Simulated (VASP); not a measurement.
A run of VASP 6.6.1:

The input INCAR:

```
SYSTEM = NiMoIrPdW
PREC = Accurate
ENCUT = 690
EDIFF = 1E-6
ISMEAR = -1
SIGMA = 0.05
LREAL = .False.
LASPH = .True.
NELM = 200
ALGO = Normal
ISIF = 2
LWAVE = .False.
LCHARG = .False.
ISPIN = 2
MAGMOM = 1 1 0 0.6 0
LORBIT = 11
LMAXMIX = 4
NBANDS = 52
GGA_COMPAT = .False.
```

The input KPOINTS:

```
regular mesh
0
Gamma
  8 8 2
  0 0 0
```

Contents of POSCAR:

```
NiMoIrPdW
1.0
    2.7157871915      0.0000028343      0.0000000000
   -1.3578960503      2.3519392820      0.0000000000
    0.0000000000      0.0000000000     10.8115354124
Ni Mo Pd Ir W
1 1 1 1 1
Direct
    0.3333333333      0.6666666667      0.5979917490
    0.0000000000      0.0000000000      0.4123981948
    0.6666666667      0.3333333333      0.7932583018
    0.6666666667      0.3333333333      0.2003752651
    0.3333333333      0.6666666667      0.9959764892
```

Potentials or basis: VASP PAW LDA potentials, release 64 (Ni_sv_GW, Mo_sv, Pd_sv_GW, Ir_sv_GW, W_sv).

The run is started by

```sh
$ cat potpaw_LDA.64/Ni_sv_GW/POTCAR potpaw_LDA.64/Mo_sv/POTCAR potpaw_LDA.64/Pd_sv_GW/POTCAR potpaw_LDA.64/Ir_sv_GW/POTCAR potpaw_LDA.64/W_sv/POTCAR > POTCAR
$ mpirun -np 1 vasp_std > vasp.out
```

Hardware: 1 thread of AMD EPYC 7R43 64-Core Processor (Zen 3), with other jobs on the host.

Question: How long does it take, and how much memory?

Answer: It took 12 min on 1 thread of AMD EPYC 7R43 64-Core Processor (Zen 3), with other jobs on the host, peak memory 0.35 GiB. Counts: scf iterations 23, k points 20.
